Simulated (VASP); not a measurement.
# TiO2 in VASP: single point with r2SCAN

Aim: the single point of TiO2 with r2SCAN.

Everything below comes from runs of VASP 6.6.1. Logs are shortened: lines on timing, memory, paths and dates and some standing lists are left out, and cuts for length are marked.

### Step 1. The cell of the first run

The typed cell holds 6 atoms: a = 4.602 Å, b = 4.602 Å, c = 2.953 Å, α = 90.00°, β = 90.00°, γ = 90.00°.

### Step 2. Single point, r2SCAN

POSCAR reads:

```
TiO2
1.0
    4.6021601495      0.0000000000      0.0000000000
    0.0000000000      4.6023821516      0.0000000000
    0.0000000000      0.0000000000      2.9533569674
Ti O
2 4
Direct
    0.5000000000      0.5000000000      0.5000000000
    0.0000000000      0.0000000000      0.0000000000
    0.3050618089      0.3051138678      0.0000000000
    0.8050618089      0.1948861322      0.5000000000
    0.1949381911      0.8051138678      0.5000000000
    0.6949381911      0.6948861322      0.0000000000
```

INCAR.step1 reads:

```
SYSTEM = TiO2
PREC = Accurate
ENCUT = 520
ISMEAR = 0
SIGMA = 0.1
LREAL = .FALSE.
LASPH = .TRUE.
NELM = 100
NBANDS = 33
GGA = PE
ALGO = Normal
EDIFF = 1E-4
LWAVE = .TRUE.
LCHARG = .FALSE.
```

INCAR.step2 reads:

```
SYSTEM = TiO2
PREC = Accurate
ENCUT = 520
EDIFF = 1E-7
ISMEAR = 0
SIGMA = 0.1
LREAL = .FALSE.
LASPH = .TRUE.
NELM = 100
ALGO = Normal
ISIF = 2
LWAVE = .FALSE.
LCHARG = .FALSE.
METAGGA = R2SCAN
LMIXTAU = .TRUE.
NBANDS = 33
ISTART = 1
```

KPOINTS reads:

```
Automatic mesh
0
G
  4 4 6
  0 0 0
```

Potentials or basis: VASP PAW PBE potentials, release 64 (Ti_sv, O).

Launch:

```sh
$ cat potpaw_PBE.64/Ti_sv/POTCAR potpaw_PBE.64/O/POTCAR > POTCAR
$ cp INCAR.step1 INCAR
$ mpirun -np 1 vasp_std > vasp.out
$ cp INCAR.step2 INCAR
$ mpirun -np 1 vasp_std > vasp.out
```

OUTCAR:

```text
SYSTEM = TiO2
   PREC = Accurate
   ENCUT = 520
   EDIFF = 1E-7
   ISMEAR = 0
   LREAL = .FALSE.
   LASPH = .TRUE.
   NELM = 100
   ISIF = 2
   METAGGA = R2SCAN
   ISTART = 1

 ion  position               nearest neighbor table
   1  0.500  0.500  0.500-   3 1.95   6 1.95   3 1.95   6 1.95   5 1.99   4 1.99
   2  0.000  0.000  0.000-   4 1.95   5 1.95   4 1.95   5 1.95   3 1.99   6 1.99
   3  0.305  0.305  0.000-   1 1.95   1 1.95   2 1.99
   4  0.805  0.195  0.500-   2 1.95   2 1.95   1 1.99
   5  0.195  0.805  0.500-   2 1.95   2 1.95   1 1.99
   6  0.695  0.695  0.000-   1 1.95   1 1.95   2 1.99

  LATTYP: Found a simple orthorhombic cell.
 ALAT       =     2.9533569674
 B/A-ratio  =     1.5582810342
 C/A-ratio  =     1.5583562036

  Lattice vectors:

 A1 = (   0.0000000000,   0.0000000000,   2.9533569674)
 A2 = (   4.6021601495,   0.0000000000,   0.0000000000)
 A3 = (   0.0000000000,   4.6023821516,   0.0000000000)

Analysis of symmetry for initial positions (statically):
=====================================================================
 Subroutine PRICEL returns:
 Original cell was already a primitive cell.

 Routine SETGRP: Setting up the symmetry group for a
 simple orthorhombic supercell.

 Subroutine GETGRP returns: Found  8 space group operations
 (whereof  4 operations were pure point group operations)
 out of a pool of  8 trial point group operations.

The static configuration has the point symmetry C_2h.
 The point group associated with its full space group is D_2h.

Analysis of symmetry for dynamics (positions and initial velocities):
=====================================================================
 Subroutine PRICEL returns:
 Original cell was already a primitive cell.

 Routine SETGRP: Setting up the symmetry group for a
 simple orthorhombic supercell.

 Subroutine GETGRP returns: Found  8 space group operations
 (whereof  4 operations were pure point group operations)
 out of a pool of  8 trial point group operations.

The dynamic configuration has the point symmetry C_2h.
 The point group associated with its full space group is D_2h.

 Subroutine INISYM returns: Found  8 space group operations
 (whereof  4 operations are pure point group operations),
 and found     1 'primitive' translations

----------------------------------------------------------------------------------------

                                     Primitive cell

  volume of cell :      62.5548

  direct lattice vectors                    reciprocal lattice vectors
     4.602160150  0.000000000  0.000000000     0.217289266  0.000000000  0.000000000
     0.000000000  4.602382152  0.000000000     0.000000000  0.217278785  0.000000000
     0.000000000  0.000000000  2.953356967     0.000000000  0.000000000  0.338597742

  length of vectors
     4.602160150  4.602382152  2.953356967     0.217289266  0.217278785  0.338597742

  position of ions in fractional coordinates (direct lattice)
     0.500000000  0.500000000  0.500000000
     0.000000000  0.000000000  0.000000000
     0.305061809  0.305113868  0.000000000
     0.805061809  0.194886132  0.500000000
     0.194938191  0.805113868  0.500000000
     0.694938191  0.694886132  0.000000000

  ion indices of the primitive-cell ions
   primitive index   ion index
                 1           1
                 2           2
                 3           3
                 4           4
                 5           5
                 6           6

----------------------------------------------------------------------------------------

 KPOINTS: Automatic mesh

Automatic generation of k-mesh.
 Grid dimensions read from file:
 generate k-points for:    4    4    6

 Generating k-lattice:

  Cartesian coordinates                     Fractional coordinates (reciprocal lattice)
     0.054322316  0.000000000  0.000000000     0.250000000  0.000000000  0.000000000
     0.000000000  0.054319696  0.000000000     0.000000000  0.250000000  0.000000000
     0.000000000  0.000000000  0.056432957     0.000000000  0.000000000  0.166666667

  Length of vectors
     0.054322316  0.054319696  0.056432957

  Shift w.r.t. Gamma in fractional coordinates (k-lattice)
     0.000000000  0.000000000  0.000000000

 Subroutine IBZKPT returns following result:
 ===========================================

 Found     36 irreducible k-points:

 Following reciprocal coordinates:
            Coordinates               Weight
  0.000000  0.000000  0.000000      1.000000
  0.250000  0.000000  0.000000      2.000000
  0.500000  0.000000  0.000000      1.000000
  0.000000  0.250000  0.000000      2.000000
  0.250000  0.250000  0.000000      4.000000
  0.500000  0.250000  0.000000      2.000000
[... 16 lines left out ...]
  0.250000  0.250000  0.333333      8.000000
  0.500000  0.250000  0.333333      4.000000
 [... further k-points ...]
   k-points           NKPTS =     36   k-points in BZ     NKDIM =     36   number of bands    NBANDS=     33
   number of dos      NEDOS =    301   number of ions     NIONS =      6
   total plane-waves  NPLWV =  31104
   dimension x,y,z NGX =    36 NGY =   36 NGZ =   24
   dimension x,y,z NGXF=    72 NGYF=   72 NGZF=   48
   ions per type =               2   4
   NGX,Y,Z   is equivalent  to a cutoff of  13.00, 13.00, 13.51 a.u.
   NGXF,Y,Z  is equivalent  to a cutoff of  26.01, 26.01, 27.02 a.u.
 SYSTEM =  TiO2
   PREC   = accura    normal or accurate (medium, high low for compatibility)
   ISTART =      1    job   : 0-new  1-cont  2-samecut
   ICHARG =      0    charge: 1-file 2-atom 10-const
   ISPIN  =      1    spin polarized calculation?
   LNONCOLLINEAR =      F non collinear calculations
   LSORBIT =      F    spin-orbit coupling
   LASPH  =      T    aspherical Exc in radial PAW
   ENCUT  =  520.0 eV  38.22 Ry    6.18 a.u.   8.56  8.56  5.49*2*pi/ulx,y,z
   NELM   =    100;   NELMIN=  2; NELMDL=  0     # of ELM steps
   EDIFF  = 0.1E-06   stopping-criterion for ELM
   LREAL  =      F    real-space projection
   EDIFFG = 0.1E-05   stopping-criterion for IOM
   NSW    =      0    number of steps for IOM
   IBRION =     -1    ionic relax: 0-MD 1-quasi-New 2-CG
   NFREE  =      0    steps in history (QN), initial steepest desc. (CG)
   ISIF   =      2    stress and relaxation
   ISYM   =      2    0-nonsym 1-usesym 2-fastsym
   POTIM  = 0.5000    time-step for ionic-motion
   TEBEG  =    0.0;   TEEND  =   0.0 temperature during run
   PSTRESS=    0.0 pullay stress
   NELECT =      48.0000    total number of electrons
   NUPDOWN=      -1.0000    fix difference up-down
   EMIN   =  10.00;   EMAX   =-10.00  energy-range for DOS
   EFERMI =   0.00;   METHOD = LEGACY
   ISMEAR =     0;   SIGMA  =   0.10  broadening in eV -4-tet -1-fermi 0-gaus
   EFERMI_NEDOS =   21; number of points for ismear=-14 and -15
   IALGO  =     38    algorithm
   IMIX   =      4    mixing-type and parameters
     AMIX     =   0.40;   BMIX     =  1.00
     AMIX_MAG =   1.60;   BMIX_MAG =  1.00
  volume/ion in A,a.u.               =      10.43        70.36
  Fermi-wavevector in a.u.,A,eV,Ry     =   1.498770  2.832266 30.562943  2.246313
  Thomas-Fermi vector in A             =   2.610487
   LORBIT       =      0    0 simple, 1 ext, 2 COOP (PROOUT), +10 PAW based schemes
   METAGGA = R2SCAN    functional components
   LHFCALC =     F    Hartree Fock is set to
   AEXX    =    0.0000 exact exchange contribution
   IVDW    =     0    specifies the selected vdW correction
   LEPSILON=     F    determine dielectric tensor
   LRPA    =     F    only Hartree local field effects (RPA)
 non-spin polarized calculation
 Gauss-broadening in eV      SIGMA  =   0.10
  energy-cutoff  :      520.00
  volume of cell :       62.55
 maximum number of plane-waves:      1720
 NGX is ok and might be reduce to    36
   NGX = 17   NGY = 17   NGZ = 11

 number of electron      48.0000023 magnetization

 Free energy of the ion-electron system (eV)
  ---------------------------------------------------
  ext. energy  EPLUGINS =         0.00000000
  ---------------------------------------------------
  free energy    TOTEN  =       -69.79371507 eV

  energy without entropy =      -69.79371507  energy(sigma->0) =      -69.79371507

 E-fermi :   5.1027     XC(G=0): -12.1421

 val. band max:        4.5070480923   @ k =   0.0000   0.0000   0.0000
 cond. band min:       6.7492701179   @ k =   0.0000   0.0000   0.0000
 fundamental gap:      2.2422220256
 Fermi energy:         5.1027383692

 k-point     1 :       0.0000    0.0000    0.0000
  band No.  band energies     occupation
      1     -54.6273      2.00000
      2     -54.6098      2.00000
      3     -29.8924      2.00000
      4     -29.8924      2.00000
      5     -29.7148      2.00000
      6     -29.7148      2.00000
[... 25 lines left out ...]
     32      11.5117      0.00000
     33      11.5117      0.00000

 k-point     2 :       0.2500    0.0000    0.0000
  band No.  band energies     occupation
      1     -54.6248      2.00000
      2     -54.6123      2.00000
      3     -29.8722      2.00000
      4     -29.8707      2.00000
      5     -29.7388      2.00000
      6     -29.7372      2.00000
[... 25 lines left out ...]
     32      11.3181      0.00000
     33      11.3524      0.00000

 k-point     3 :       0.5000    0.0000    0.0000
  band No.  band energies     occupation
      1     -54.6185      2.00000
      2     -54.6185      2.00000
      3     -29.8378      2.00000
      4     -29.8378      2.00000
      5     -29.7737      2.00000
      6     -29.7737      2.00000
[... 25 lines left out ...]
     32      10.9455      0.00000
     33      11.1420      0.00000

 k-point     4 :       0.0000    0.2500    0.0000
  band No.  band energies     occupation
      1     -54.6248      2.00000
      2     -54.6123      2.00000
      3     -29.8722      2.00000
      4     -29.8707      2.00000
      5     -29.7388      2.00000
      6     -29.7372      2.00000
[... 673 lines left out ...]
     32      10.0787      0.00000
     33      11.1342      0.00000

 k-point    23 :       0.2500    0.2500    0.3333
  band No.  band energies     occupation
      1     -54.5896      2.00000
      2     -54.5852      2.00000
      3     -30.0278      2.00000
      4     -30.0145      2.00000
      5     -29.7926      2.00000
      6     -29.7478      2.00000
[... 25 lines left out ...]
     32      10.7285      0.00000
     33      10.8558      0.00000

 k-point    24 :       0.5000    0.2500    0.3333
  band No.  band energies     occupation
      1     -54.5874      2.00000
      2     -54.5874      2.00000
      3     -30.0212      2.00000
      4     -30.0212      2.00000
      5     -29.7778      2.00000
      6     -29.7778      2.00000
[... 25 lines left out ...]
     32      10.1534      0.00000
     33      11.4702      0.00000

 [... further k-points ...]
[... 5 lines left out ...]
  --------------------------------------------------------------------------------------
  -------------------------------------------------------------------------------------
  Total        0.2231541      0.2228284      0.6093434     -0.0000000      0.0000000      0.0000000
  in kB        5.7155109      5.7071699     15.6067442     -0.0000000      0.0000000      0.0000000
  external PRESSURE =       9.0098083 kB  Pullay stress =       0.0000000 kB

 VOLUME and BASIS-vectors are now :
 -----------------------------------------------------------------------------
  energy-cutoff  :      520.00
  volume of cell :       62.55
      direct lattice vectors                 reciprocal lattice vectors
     4.602160150  0.000000000  0.000000000     0.217289266  0.000000000  0.000000000
     0.000000000  4.602382152  0.000000000     0.000000000  0.217278785  0.000000000
     0.000000000  0.000000000  2.953356967     0.000000000  0.000000000  0.338597742

 POSITION                                       TOTAL-FORCE (eV/Angst)
 -----------------------------------------------------------------------------------
      2.30108      2.30119      1.47668         0.000000      0.000000      0.000000
      0.00000      0.00000      0.00000         0.000000      0.000000      0.000000
      1.40394      1.40425      0.00000        -0.063288     -0.063458     -0.000000
      3.70502      0.89694      1.47668        -0.063288      0.063458      0.000000
      0.89714      3.70544      1.47668         0.063288     -0.063458      0.000000
      3.19822      3.19813      0.00000         0.063288      0.063458      0.000000
 -----------------------------------------------------------------------------------
    total drift:                                0.000000      0.000000      0.000000

  FREE ENERGIE OF THE ION-ELECTRON SYSTEM (eV)
  ---------------------------------------------------
  free  energy   TOTEN  =       -69.7937150732 eV

  energy  without entropy=      -69.7937150732  energy(sigma->0) =      -69.79371507
```

It took 1.8 min on 1 thread of Intel Xeon 6975P-C (Granite Rapids), shared host; peak memory 0.21 GiB.

Results:

| Quantity | Value |
| --- | --- |
| Free energy | -69.7937 eV |
| Pressure | 0.9 GPa |
| Largest force | 0.090 eV/Å |
| Band gap on the k mesh | 2.24 eV, direct |

Forces in eV/Å, atoms in the order of the input:
```
Ti   0.000  0.000  0.000
Ti   0.000  0.000  0.000
O   -0.063 -0.063  0.000
O   -0.063  0.063  0.000
O    0.063 -0.063  0.000
O    0.063  0.063  0.000
```

Levels at points of the mesh, in eV from the valence-band top:
```
           k point  band 21  band 22  band 23  band 24  band 25  band 26  band 27  band 28
(0.00, 0.00, 0.00)    -0.75    -0.48    -0.48     0.00     2.24     2.58     2.81     2.89
(0.50, 0.00, 0.00)    -1.68    -1.68    -0.77    -0.77     2.93     2.93     3.41     3.41
(0.00, 0.50, 0.00)    -1.68    -1.68    -0.77    -0.77     2.93     2.93     3.41     3.41
(0.50, 0.50, 0.00)    -1.37    -1.37    -1.11    -1.11     2.28     2.28     2.91     2.91
(0.00, 0.00, 0.50)    -2.37    -2.37    -1.48    -1.48     3.33     3.33     3.60     3.60
(0.50, 0.00, 0.50)    -2.07    -2.07    -1.08    -1.08     2.30     2.30     3.63     3.63
(0.00, 0.50, 0.50)    -2.07    -2.07    -1.08    -1.08     2.30     2.30     3.63     3.63
(0.50, 0.50, 0.50)    -1.30    -1.30    -0.71    -0.71     2.96     2.96     3.61     3.61
```

Caveat: the PAW data sets were made with another functional, which shifts forces and pressure a little. r2SCAN opens gaps a little over a GGA but as a rule still falls short of measured ones.
